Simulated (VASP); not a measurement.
**GaSb: single point with PBE**

System: GaSb, a wire with vacuum.

```
CELL_PARAMETERS angstrom
17.80000 0.00000 0.00000
0.00000 10.00000 0.00000
0.00000 0.00000 7.57898
ATOMIC_POSITIONS crystal
Ga 0.74583 0.46516 0.33333
Ga 0.50000 0.46516 0.33333
Ga 0.62291 0.46516 0.83333
Ga 0.25417 0.46516 0.33333
Ga 0.37709 0.46516 0.83333
Sb 0.62291 0.53484 0.16667
Sb 0.74583 0.53484 0.66667
Sb 0.37709 0.53484 0.16667
Sb 0.50000 0.53484 0.66667
Sb 0.25417 0.53484 0.66667
```

| Property | Result |
| --- | --- |
| Program | VASP 6.6.1 |
| Task | single point |
| Functional | PBE |
| Potentials or basis | VASP PAW PBE potentials, release 64 (Ga_d, Sb) |
| Cutoff | 520 eV |
| k mesh | 1 × 1 × 5 |
| Occupations | gaussian, width 0.05 eV |
| Spin | no spin polarisation |
| Dipole correction | no |
| Further INCAR settings | ALGO = Normal; EDIFF = 1e-06; NBANDS = 56 |

```
Largest force          : 0.745 eV/Å
Band gap on the k mesh : 0.08 eV
```

Forces in eV/Å, atoms in the order of the input:
```
Ga  -0.380 -0.140  0.626
Ga   0.000 -0.123  0.262
Ga   0.060 -0.116 -0.428
Ga   0.380 -0.140  0.626
Ga  -0.060 -0.116 -0.428
Sb   0.069  0.232 -0.313
Sb   0.395  0.069 -0.044
Sb  -0.069  0.232 -0.313
Sb   0.000  0.034  0.057
Sb  -0.395  0.069 -0.044
```

Levels at points of the mesh, in eV from the valence-band top:
```csv
k point,band 43,band 44,band 45,band 46,band 47,band 48
"(0.00, 0.00, 0.00)",-0.42,-0.30,0.00,0.08,0.56,1.12
```

It took 6.9 min on 1 thread of Intel(R) Xeon(R) Platinum 8488C (Sapphire Rapids), on a shared host, peak memory 1.1 GiB.

Caveat: semilocal functionals underestimate gaps, and a narrow one can read as zero; spin-orbit coupling is left out, which moves the levels of the heavy elements.
